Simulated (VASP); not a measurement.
# Se (Immm) in VASP: single point with PBE

Aim: the single point of Se with PBE.

Everything below comes from runs of VASP 6.6.1. Logs are shortened: lines on timing, memory, paths and dates and some standing lists are left out, and cuts for length are marked.

### 1 The cell of the first run

The typed cell holds 1 atom: a = 2.981 Å, b = 2.981 Å, c = 2.981 Å, α = 109.35°, β = 109.41°, γ = 109.65°.

The cell was generated, and may not be a known phase.

### 2 Single point, PBE

INCAR reads:

```
PREC = Accurate
ENCUT = 500
EDIFF = 1E-6
ISMEAR = 0
SIGMA = 0.1
LREAL = False
LASPH = True
NELM = 120
ALGO = Normal
ISIF = 2
LWAVE = False
LCHARG = False
GGA = PE
NBANDS = 9
GGA_COMPAT = False
```

KPOINTS reads:

```
Automatic mesh
0
Gamma
  6 6 6
```

POSCAR reads:

```
Se
1.0
   -1.7236858165      1.7225252208      1.7173531711
    1.7236858165     -1.7225252208      1.7173531711
    1.7236858165      1.7225252208     -1.7173531711
Se
1
Direct
    0.5000000000      0.0000000000      0.5000000000
```

Potentials or basis: VASP PAW PBE potentials, release 64 (Se).

On the command line:

```sh
cat potpaw_PBE.64/Se/POTCAR > POTCAR
mpirun -np 1 vasp_std > vasp.out
```

OUTCAR:

```text
PREC = Accurate
   ENCUT = 500
   EDIFF = 1E-6
   ISMEAR = 0
   LREAL = False
   LASPH = True
   NELM = 120
   ISIF = 2
   GGA = PE

 ion  position               nearest neighbor table
   1  0.500  0.000  0.500-

  LATTYP: Found a body centered orthorhombic cell.
 ALAT       =     3.4347063422
 B/A-ratio  =     1.0030116401
 C/A-ratio  =     1.0036874450

  Lattice vectors:

 A1 = (  -1.7236858165,   1.7225252208,  -1.7173531711)
 A2 = (  -1.7236858165,  -1.7225252208,   1.7173531711)
 A3 = (   1.7236858165,   1.7225252208,   1.7173531711)

Analysis of symmetry for initial positions (statically):
=====================================================================
 Subroutine PRICEL returns:
 Original cell was already a primitive cell.

 Routine SETGRP: Setting up the symmetry group for a
 body centered orthorhombic supercell.

 Subroutine GETGRP returns: Found  8 space group operations
 (whereof  8 operations were pure point group operations)
 out of a pool of  8 trial point group operations.

The static configuration has the point symmetry D_2h.

Analysis of symmetry for dynamics (positions and initial velocities):
=====================================================================
 Subroutine PRICEL returns:
 Original cell was already a primitive cell.

 Routine SETGRP: Setting up the symmetry group for a
 body centered orthorhombic supercell.

 Subroutine GETGRP returns: Found  8 space group operations
 (whereof  8 operations were pure point group operations)
 out of a pool of  8 trial point group operations.

The dynamic configuration has the point symmetry D_2h.

 Subroutine INISYM returns: Found  8 space group operations
 (whereof  8 operations are pure point group operations),
 and found     1 'primitive' translations

----------------------------------------------------------------------------------------

                                     Primitive cell

  volume of cell :      20.3959

  direct lattice vectors                    reciprocal lattice vectors
    -1.723685816  1.722525221  1.717353171     0.000000000  0.290271512  0.291145705
     1.723685816 -1.722525221  1.717353171     0.290076066  0.000000000  0.291145705
     1.723685816  1.722525221 -1.717353171     0.290076066  0.290271512  0.000000000

  length of vectors
     2.981188998  2.981188998  2.981188998     0.411124522  0.410986551  0.410367731

  position of ions in fractional coordinates (direct lattice)
     0.500000000  0.000000000  0.500000000

  ion indices of the primitive-cell ions
   primitive index   ion index
                 1           1

----------------------------------------------------------------------------------------

 KPOINTS: Automatic mesh

Automatic generation of k-mesh.
 Grid dimensions read from file:
 generate k-points for:    6    6    6

 Generating k-lattice:

  Cartesian coordinates                     Fractional coordinates (reciprocal lattice)
     0.000000000  0.048378585  0.048524284     0.166666667  0.000000000  0.000000000
     0.048346011  0.000000000  0.048524284     0.000000000  0.166666667  0.000000000
     0.048346011  0.048378585  0.000000000     0.000000000  0.000000000  0.166666667

  Length of vectors
     0.068520754  0.068497759  0.068394622

  Shift w.r.t. Gamma in fractional coordinates (k-lattice)
     0.000000000  0.000000000  0.000000000

 Subroutine IBZKPT returns following result:
 ===========================================

 Found     46 irreducible k-points:

 Following reciprocal coordinates:
            Coordinates               Weight
  0.000000  0.000000  0.000000      1.000000
  0.166667  0.000000  0.000000      4.000000
  0.333333  0.000000  0.000000      4.000000
  0.500000  0.000000  0.000000      2.000000
  0.000000  0.166667  0.000000      4.000000
  0.166667  0.166667  0.000000      8.000000
[... 16 lines left out ...]
 -0.166667  0.166667  0.166667      2.000000
  0.166667  0.333333  0.166667      4.000000
 [... further k-points ...]
   k-points           NKPTS =     46   k-points in BZ     NKDIM =     46   number of bands    NBANDS=      9
   number of dos      NEDOS =    301   number of ions     NIONS =      1
   total plane-waves  NPLWV =  13824
   dimension x,y,z NGX =    24 NGY =   24 NGZ =   24
   dimension x,y,z NGXF=    48 NGYF=   48 NGZF=   48
   ions per type =               1
   NGX,Y,Z   is equivalent  to a cutoff of  13.38, 13.38, 13.38 a.u.
   NGXF,Y,Z  is equivalent  to a cutoff of  26.77, 26.77, 26.77 a.u.
 SYSTEM =  unknown system
   PREC   = accura    normal or accurate (medium, high low for compatibility)
   ISTART =      0    job   : 0-new  1-cont  2-samecut
   ICHARG =      2    charge: 1-file 2-atom 10-const
   ISPIN  =      1    spin polarized calculation?
   LNONCOLLINEAR =      F non collinear calculations
   LSORBIT =      F    spin-orbit coupling
   LASPH  =      T    aspherical Exc in radial PAW
   ENCUT  =  500.0 eV  36.75 Ry    6.06 a.u.   5.44  5.44  5.44*2*pi/ulx,y,z
   NELM   =    120;   NELMIN=  2; NELMDL= -5     # of ELM steps
   EDIFF  = 0.1E-05   stopping-criterion for ELM
   LREAL  =      F    real-space projection
   EDIFFG = 0.1E-04   stopping-criterion for IOM
   NSW    =      0    number of steps for IOM
   IBRION =     -1    ionic relax: 0-MD 1-quasi-New 2-CG
   NFREE  =      0    steps in history (QN), initial steepest desc. (CG)
   ISIF   =      2    stress and relaxation
   ISYM   =      2    0-nonsym 1-usesym 2-fastsym
   POTIM  = 0.5000    time-step for ionic-motion
   TEBEG  =    0.0;   TEEND  =   0.0 temperature during run
   PSTRESS=    0.0 pullay stress
   NELECT =       6.0000    total number of electrons
   NUPDOWN=      -1.0000    fix difference up-down
   EMIN   =  10.00;   EMAX   =-10.00  energy-range for DOS
   EFERMI =   0.00;   METHOD = LEGACY
   ISMEAR =     0;   SIGMA  =   0.10  broadening in eV -4-tet -1-fermi 0-gaus
   EFERMI_NEDOS =   21; number of points for ismear=-14 and -15
   IALGO  =     38    algorithm
   IMIX   =      4    mixing-type and parameters
     AMIX     =   0.40;   BMIX     =  1.00
     AMIX_MAG =   1.60;   BMIX_MAG =  1.00
  volume/ion in A,a.u.               =      20.40       137.64
  Fermi-wavevector in a.u.,A,eV,Ry     =   1.088790  2.057515 16.129214  1.185464
  Thomas-Fermi vector in A             =   2.224979
   LORBIT       =      0    0 simple, 1 ext, 2 COOP (PROOUT), +10 PAW based schemes
   GGA     = PE    functional components
   LHFCALC =     F    Hartree Fock is set to
   AEXX    =    0.0000 exact exchange contribution
   IVDW    =     0    specifies the selected vdW correction
   LEPSILON=     F    determine dielectric tensor
   LRPA    =     F    only Hartree local field effects (RPA)
 non-spin polarized calculation
 Gauss-broadening in eV      SIGMA  =   0.10
  energy-cutoff  :      500.00
  volume of cell :       20.40
 maximum number of plane-waves:       531
 NGX is ok and might be reduce to    24

 number of electron       5.9999999 magnetization

 Free energy of the ion-electron system (eV)
  ---------------------------------------------------
  ext. energy  EPLUGINS =         0.00000000
  ---------------------------------------------------
  free energy    TOTEN  =        -2.85736409 eV

  energy without entropy =       -2.85009269  energy(sigma->0) =       -2.85372839

 E-fermi :   5.6140     XC(G=0): -10.5791

 val. band max:        5.5590812260   @ k =   0.1667   0.1667   0.0000
 cond. band min:       5.7435036637   @ k =   0.5000  -0.1667   0.1667
 fundamental gap:      0.1844224377
 Fermi energy:         5.6139995207

 k-point     1 :       0.0000    0.0000    0.0000
  band No.  band energies     occupation
      1     -10.6235      2.00000
      2       8.4041      0.00000
      3       8.4059      0.00000
      4       8.4143      0.00000
      5      16.5542      0.00000
      6      17.8099      0.00000
      7      17.8687      0.00000
      8      17.8817      0.00000
      9      20.8852      0.00000

 k-point     2 :       0.1667    0.0000    0.0000
  band No.  band energies     occupation
      1     -10.0504      2.00000
      2       5.5569      1.58078
      3       7.4186      0.00000
      4       8.2042      0.00000
      5      15.6120      0.00000
      6      16.1675      0.00000
      7      19.1285      0.00000
      8      20.0109      0.00000
      9      20.0932      0.00000

 k-point     3 :       0.3333    0.0000    0.0000
  band No.  band energies     occupation
      1      -8.4995      2.00000
      2       1.2024      2.00000
      3       6.0231      0.00000
      4       7.7787      0.00000
      5      13.1813      0.00000
      6      14.4071      0.00000
      7      20.7688      0.00000
      8      21.1305      0.00000
      9      24.7567      0.00000

 k-point     4 :       0.5000    0.0000    0.0000
  band No.  band energies     occupation
      1      -7.2262      2.00000
      2      -1.1283      2.00000
      3       5.4747      1.95111
      4       7.5645      0.00000
      5      12.3603      0.00000
      6      13.7853      0.00000
      7      22.8538      0.00000
      8      23.4154      0.00000
      9      24.2826      0.00000

 k-point     5 :       0.0000    0.1667    0.0000
  band No.  band energies     occupation
      1     -10.0508      2.00000
      2       5.5543      1.60177
      3       7.4222      0.00000
      4       8.2058      0.00000
      5      15.6127      0.00000
      6      16.1768      0.00000
      7      19.1208      0.00000
      8      20.0123      0.00000
      9      20.0966      0.00000

 k-point     6 :       0.1667    0.1667    0.0000
  band No.  band energies     occupation
      1      -8.9744      2.00000
      2       2.8097      2.00000
      3       5.5591      1.56264
      4       7.3301      0.00000
      5      14.8069      0.00000
      6      15.8627      0.00000
      7      19.5030      0.00000
      8      19.5513      0.00000
      9      23.1540      0.00000
[... 169 lines left out ...]
 k-point    21 :       0.1667    0.1667    0.1667
  band No.  band energies     occupation
      1      -7.6728      2.00000
      2       0.8992      2.00000
      3       4.3338      2.00000
      4       4.3592      2.00000
      5      17.2252      0.00000
      6      17.2490      0.00000
      7      20.3294      0.00000
      8      22.9505      0.00000
      9      22.9765      0.00000

 k-point    22 :       0.3333    0.1667    0.1667
  band No.  band energies     occupation
      1      -6.7501      2.00000
      2       0.1707      2.00000
      3       2.4904      2.00000
      4       3.8518      2.00000
      5      17.8887      0.00000
      6      18.0120      0.00000
      7      22.7258      0.00000
      8      24.3451      0.00000
      9      24.8906      0.00000

 k-point    23 :      -0.1667    0.1667    0.1667
  band No.  band energies     occupation
      1      -9.4940      2.00000
      2       5.0859      2.00000
      3       6.3550      0.00000
      4       6.3869      0.00000
      5      14.9714      0.00000
      6      18.0415      0.00000
      7      18.0602      0.00000
      8      19.1608      0.00000
      9      19.1729      0.00000

 k-point    24 :       0.1667    0.3333    0.1667
  band No.  band energies     occupation
      1      -6.7510      2.00000
      2       0.1707      2.00000
      3       2.4883      2.00000
      4       3.8563      2.00000
      5      17.8893      0.00000
      6      18.0282      0.00000
      7      22.7164      0.00000
      8      24.3334      0.00000
      9      24.8806      0.00000

 [... further k-points ...]

------------------------ aborting loop because EDIFF is reached ----------------------------------------

  FORCE on cell =-STRESS in cart. coord.  units (eV):
  Direction    XX          YY          ZZ          XY          YZ          ZX
  --------------------------------------------------------------------------------------
  -------------------------------------------------------------------------------------
  Total       -0.0496274     -0.0361114      0.0257887      0.0000000      0.0000000      0.0000000
  in kB       -3.8984189     -2.8366846      2.0258001      0.0000000      0.0000000      0.0000000
  external PRESSURE =      -1.5697678 kB  Pullay stress =       0.0000000 kB

 VOLUME and BASIS-vectors are now :
 -----------------------------------------------------------------------------
  energy-cutoff  :      500.00
  volume of cell :       20.40
      direct lattice vectors                 reciprocal lattice vectors
    -1.723685816  1.722525221  1.717353171     0.000000000  0.290271512  0.291145705
     1.723685816 -1.722525221  1.717353171     0.290076066  0.000000000  0.291145705
     1.723685816  1.722525221 -1.717353171     0.290076066  0.290271512  0.000000000

 POSITION                                       TOTAL-FORCE (eV/Angst)
 -----------------------------------------------------------------------------------
      0.00000      1.72253      0.00000         0.000000      0.000000     -0.000000
 -----------------------------------------------------------------------------------
    total drift:                               -0.000000     -0.000000      0.000000

  FREE ENERGIE OF THE ION-ELECTRON SYSTEM (eV)
  ---------------------------------------------------
  free  energy   TOTEN  =        -2.8573640945 eV

  energy  without entropy=       -2.8500926929  energy(sigma->0) =       -2.85372839
```

Run time: 4.8 s. Hardware: 1 thread of Intel Xeon 8481C, shared host; peak memory 0.14 GiB.

Results:

```
Free energy            : -2.8574 eV
Pressure               : -0.2 GPa
Band gap on the k mesh : zero (bands 3 and 4 overlap by 6.11 eV)
```

Levels at points of the mesh, in eV from the Fermi level:
| k point | band 1 | band 2 | band 3 | band 4 | band 5 | band 6 | band 7 | band 8 |
| --- | --- | --- | --- | --- | --- | --- | --- | --- |
| (0.00, 0.00, 0.00) | -16.24 | 2.79 | 2.79 | 2.80 | 10.94 | 12.20 | 12.25 | 12.27 |
| (0.50, 0.00, 0.00) | -12.84 | -6.74 | -0.14 | 1.95 | 6.75 | 8.17 | 17.24 | 17.80 |
| (0.00, 0.50, 0.00) | -12.84 | -6.74 | -0.13 | 1.96 | 6.75 | 8.18 | 17.23 | 17.78 |
| (0.50, 0.50, 0.00) | -12.86 | -6.75 | -0.11 | 1.99 | 6.79 | 8.24 | 17.17 | 17.70 |
| (0.50, 0.50, 0.50) | -10.52 | -3.38 | -3.37 | -3.32 | 3.96 | 3.99 | 22.40 | 22.42 |

Caveat: the k points lie up to 0.43 Å⁻¹ apart, too coarse for converged energies and pressures of a metal.

The gap in the log of VASP goes by the Fermi energy; the results here count the filled bands.